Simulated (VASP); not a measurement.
Input of a VASP 6.6.1 run:

The input INCAR:

```
PREC = Accurate
ENCUT = 820
EDIFF = 1E-6
ISMEAR = -1
SIGMA = 0.1
LREAL = F
LASPH = T
NELM = 200
ALGO = Normal
ISIF = 2
LWAVE = F
LCHARG = T
ISPIN = 2
MAGMOM = 0 0 1 -1
LORBIT = 11
LMAXMIX = 4
LDAU = T
LDAUTYPE = 2
LDAUL = -1 2
LDAUU = 0 4
LDAUJ = 0 0
LDAUPRINT = 1
GGA = PE
LELF = T
LVHAR = T
NBANDS = 37
GGA_COMPAT = F
```

File KPOINTS:

```
regular mesh
0
Gamma
  7 7 4
```

File POSCAR:

```
CuO
1.0
    2.3415000000     -1.7101500000      0.0000000000
    2.3415000000      1.7101500000      0.0000000000
   -0.8640400000      0.0000000000      5.0511300000
O Cu
2 2
Direct
    0.5830000000      0.4170000000      0.2500000000
    0.4170000000      0.5830000000      0.7500000000
    0.0000000000      0.5000000000      0.0000000000
    0.5000000000      0.0000000000      0.5000000000
```

Potentials or basis: VASP PAW PBE potentials, release 64 (O, Cu_sv_GW).

Run with:

```sh
$ cat potpaw_PBE.64/O/POTCAR potpaw_PBE.64/Cu_sv_GW/POTCAR > POTCAR
$ mpirun -np 1 vasp_std > vasp.out
```

(1) Predict the largest force.

(2) What does it give for the site moments?

(3) Predict the pressure.

Answers

(1) 0.021 eV/Å.

(2) O +0.00; Cu +0.62, -0.62 μB.

(3) 5.5 GPa.

Caveat: the cell stands under pressure.

Time and hardware: the PBE+U single point behind this (4 atoms in its input) took 3.3 min on one MPI rank of Intel Xeon 6975P-C (Granite Rapids). The host was shared with other jobs, which can slow a run.
